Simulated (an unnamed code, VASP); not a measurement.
## CsH: VASP beside the unnamed code

INCAR

```
SYSTEM = CsH
ALGO = Normal
EDIFF = 1E-6
ENCUT = 500
GGA = PE
GGA_COMPAT = .False.
ISIF = 2
ISMEAR = 0
LASPH = .True.
LCHARG = .False.
LREAL = .False.
LWAVE = .False.
NBANDS = 12
NELM = 120
PREC = Accurate
SIGMA = 0.01
```

File KPOINTS:

```
k-points
0
Gamma
  6 6 6
  0 0 0
```

File POSCAR:

```
CsH
1.0
    0.0000000000      3.4598674546      3.4598674546
    3.4598674546      0.0000000000      3.4598674546
    3.4598674546      3.4598674546      0.0000000000
Cs H
1 1
Direct
    0.0000000000      0.0000000000      0.0000000000
    0.2500000000      0.2500000000      0.2500000000
```

Input for the unnamed code:

```yaml
crystal:
  lattice:
    - [0.0, 3.4598674546, 3.4598674546]
    - [3.4598674546, 0.0, 3.4598674546]
    - [3.4598674546, 3.4598674546, 0.0]
  atoms:
    - { symbol: Cs, position: [0.0, 0.0, 0.0] }
    - { symbol: H, position: [0.25, 0.25, 0.25] }
kpoints:
  mp_grid: { grid: [6, 6, 6] }
hamiltonian:
  xc: pbe
scf:
  occupations: { method: fixed }
  n_extra_bands: 4
output:
  forces: true
  stress: true
  eigenvalues: true
```

Alike in both runs: task single point; functional PBE; k mesh 6 × 6 × 6; no spin polarisation.

```csv
,VASP,unnamed code
version,VASP 6.6.1,unnamed code
potentials or method,"VASP PAW PBE potentials, release 64 (Cs_sv, H)","plane waves, PAW"
plane-wave cutoff (eV),500,420
occupations,"gaussian, width 0.01 eV",fixed
valence electrons in the cell,10,10
```

```csv
,VASP,unnamed code,unnamed code less VASP
gap on the k mesh at the Fermi level (eV),2.86,2.86,+0.003
pressure (GPa),0.2,0.2,+0.01
```

Neither program's run includes spin-orbit coupling.

Time and hardware:

- unnamed code: 0.82 s of wall time on 2 threads of an Arm Neoverse V2, started by `dft run input.yaml --threads 2 --pin off --max-ram 2764MiB --backend cpu --events-out ev --progress --plain --runs-dir out`.

Each time is that of a single run on a shared host, so it is rough. A run may also have computed things that aren't shown. The unnamed code was a development build.
